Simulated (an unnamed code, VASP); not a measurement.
TlZnCl3: VASP beside the unnamed code

The input INCAR:

```
ALGO = Normal
EDIFF = 1E-6
ENCUT = 520
GGA = PE
ISIF = 2
ISMEAR = 0
LASPH = True
LCHARG = False
LREAL = False
LWAVE = False
NBANDS = 31
NELM = 60
PREC = Accurate
SIGMA = 0.01
```

File KPOINTS:

```
k-points
0
Gamma
  4 4 4
```

The input POSCAR:

```
TlZnCl3
1.0
    4.9759017050      0.0000000000      0.0000000000
    0.0000000000      4.9759017050      0.0000000000
    0.0000000000      0.0000000000      4.9759017050
Tl Zn Cl
1 1 3
Direct
    0.0000000000      0.0000000000      0.0000000000
    0.5000000000      0.5000000000      0.5000000000
    0.5000000000      0.5000000000      0.0000000000
    0.5000000000      0.0000000000      0.5000000000
    0.0000000000      0.5000000000      0.5000000000
```

Input for the unnamed code:

```yaml
crystal:
  lattice:
    - [4.975901705, 0.0, 0.0]
    - [0.0, 4.975901705, 0.0]
    - [0.0, 0.0, 4.975901705]
  atoms:
    - { symbol: Tl, position: [0.0, 0.0, 0.0] }
    - { symbol: Zn, position: [0.5, 0.5, 0.5] }
    - { symbol: Cl, position: [0.5, 0.5, 0.0] }
    - { symbol: Cl, position: [0.5, 0.0, 0.5] }
    - { symbol: Cl, position: [0.0, 0.5, 0.5] }
kpoints:
  mp_grid: { grid: [4, 4, 4] }
hamiltonian:
  xc: pbe
scf:
  occupations: { method: fixed }
  n_extra_bands: 5
output:
  forces: true
  stress: true
  eigenvalues: true
```

Alike in both runs: task single point; functional PBE; k mesh 4 × 4 × 4; no spin polarisation.

```csv
,VASP,unnamed code
version,VASP 6.6.1,unnamed code
potentials or method,"VASP PAW PBE potentials, release 64 (Tl_d, Zn, Cl)","plane waves, PAW"
plane-wave cutoff (eV),520,420
occupations,"gaussian, width 0.01 eV",fixed
valence electrons in the cell,46,46
```

VASP gave:

| Item | Value |
| --- | --- |
| gap on the k mesh at the Fermi level (eV) | 1.49 |
| pressure (GPa) | 0.0 |

**Question.** Which values does the unnamed code return?

**Answer.** gap on the k mesh at the Fermi level (eV): 1.48; pressure (GPa): 0.0.

Neither program's run includes spin-orbit coupling.

Time and hardware:

|  | VASP | unnamed code |
| --- | --- | --- |
| wall time | not given | 1.2 s |
| run on | 1 core | 2 threads |
| processor | Intel Xeon 6975P-C (Granite Rapids) | Arm Neoverse V2 |
| launch command | `mpirun -np 1 vasp_std > vasp.out` | `dft run input.yaml --threads 2 --pin off --max-ram 3686MiB --backend cpu --events-out ev --progress --plain --runs-dir out` |

Each run was timed once on a shared host, so it is rough. A run may also have computed things that aren't shown. The unnamed code was a development build.
